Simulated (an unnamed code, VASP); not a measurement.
One calculation of CO, two programs

File INCAR:

```
ALGO = Normal
EDIFF = 1E-7
ENCUT = 520
GGA = PS
ISIF = 2
ISMEAR = 0
LASPH = T
LCHARG = F
LREAL = Auto
LWAVE = F
NBANDS = 54
NELM = 100
PREC = Accurate
SIGMA = 0.05
```

The input KPOINTS:

```
k-points
0
Gamma
  4 4 2
```

The input POSCAR:

```
CO
1.0
    0.0000000000     -5.9526445718      0.0000000000
    0.0000000000      0.0000000000     -5.9526445718
   11.9052891436     -0.9923058501      0.9923058501
C O
8 8
Direct
    0.0174603503      0.0532422855      0.1073243410
   -0.0658896497      0.1365922855      0.6073243410
    0.8158396497      0.6841603503      0.8926756590
    0.8991896497      0.6008103503      0.3926756590
    0.3217327145      1.1075646497      0.8573243410
    0.4050827145      1.0242146497      0.3573243410
    0.4282172855      0.5717827145      0.6426756590
    0.5115672855      0.4884327145      0.1426756590
    0.8150901695      1.0358862823      0.6622558870
    0.8984401695      0.9525362823      0.1622558870
   -0.0651401695      0.5651401695      0.8377441130
    0.0182098305      0.4817901695      0.3377441130
    0.4224387177      0.2265848305      0.9122558870
    0.5057887177      0.1432348305      0.4122558870
    0.4108612823      0.5891387177      0.0877441130
    0.3275112823      0.6724887177      0.5877441130
```

Input for the unnamed code:

```yaml
crystal:
  lattice:
    - [0.0, -5.9526445718, 0.0]
    - [0.0, 0.0, -5.9526445718]
    - [11.9052891436, -0.9923058501, 0.9923058501]
  atoms:
    - { symbol: C, position: [0.0174603503, 0.0532422855, 0.107324341] }
    - { symbol: C, position: [-0.0658896497, 0.1365922855, 0.607324341] }
    - { symbol: C, position: [0.8158396497, 0.6841603503, 0.892675659] }
    - { symbol: C, position: [0.8991896497, 0.6008103503, 0.392675659] }
    - { symbol: C, position: [0.3217327145, 1.1075646497, 0.857324341] }
    - { symbol: C, position: [0.4050827145, 1.0242146497, 0.357324341] }
    - { symbol: C, position: [0.4282172855, 0.5717827145, 0.642675659] }
    - { symbol: C, position: [0.5115672855, 0.4884327145, 0.142675659] }
    - { symbol: O, position: [0.8150901695, 1.0358862823, 0.662255887] }
    - { symbol: O, position: [0.8984401695, 0.9525362823, 0.162255887] }
    - { symbol: O, position: [-0.0651401695, 0.5651401695, 0.837744113] }
    - { symbol: O, position: [0.0182098305, 0.4817901695, 0.337744113] }
    - { symbol: O, position: [0.4224387177, 0.2265848305, 0.912255887] }
    - { symbol: O, position: [0.5057887177, 0.1432348305, 0.412255887] }
    - { symbol: O, position: [0.4108612823, 0.5891387177, 0.087744113] }
    - { symbol: O, position: [0.3275112823, 0.6724887177, 0.587744113] }
basis:
  ecutwfc: 420
kpoints:
  mp_grid: { grid: [4, 4, 2] }
hamiltonian:
  xc: pbesol
scf:
  occupations: { method: gaussian, width: 0.05 }
output:
  forces: true
  stress: true
  eigenvalues: true
```

Alike in both runs: task single point; functional PBEsol; k mesh 4 × 4 × 2; occupations gaussian, width 0.05 eV; no spin polarisation.

|  | VASP | unnamed code |
| --- | --- | --- |
| version | VASP 6.6.1 | unnamed code |
| potentials or method | VASP PAW PBE potentials, release 64 (C, O) | scalar-relativistic, plane waves, PAW |
| plane-wave cutoff (eV) | 520 | 420 |
| valence electrons in the cell | 80 | 80 |

The unnamed code gave:

| Property | Result |
| --- | --- |
| gap on the k mesh at the Fermi level (eV) | 6.05 |
| least direct gap on the mesh (eV) | 6.05 |
| pressure (GPa) | 0.1 |
| traceless stress, the component that is largest in VASP (GPa) | 0.07 |
| rms of the force components (eV/Å) | 0.034 |

Task: What did VASP give for the same quantities?

Result: gap on the k mesh at the Fermi level (eV): 6.05; least direct gap on the mesh (eV): 6.05; pressure (GPa): 1.2; traceless stress, the component that is largest in VASP (GPa): 0.07; rms of the force components (eV/Å): 0.589.

VASP's potentials were made for PBE, not for PBEsol. Atom by atom the forces differ by 0.599 eV/Å (rms over components). One of these differences is far larger than is usual between the two programs; its cause wasn't traced.

Noted on VASP's run: the standard files for N, O and F lose accuracy on very short bonds.

Time and hardware:

|  | unnamed code | VASP |
| --- | --- | --- |
| wall time | 18 s | not given |
| run on | 2 threads | 1 core |
| processor | Arm Neoverse V2 | AMD EPYC 7R13 |
| launch command | `dft run input.yaml --threads 2 --pin off --max-ram 5120MiB --backend cpu --events-out ev --progress --plain --runs-dir out` | `mpirun -np 1 vasp_std > vasp.out` |

Each time is that of a single run on a shared host, so it is rough. A run may also have computed things that aren't shown. The unnamed code was a development build.
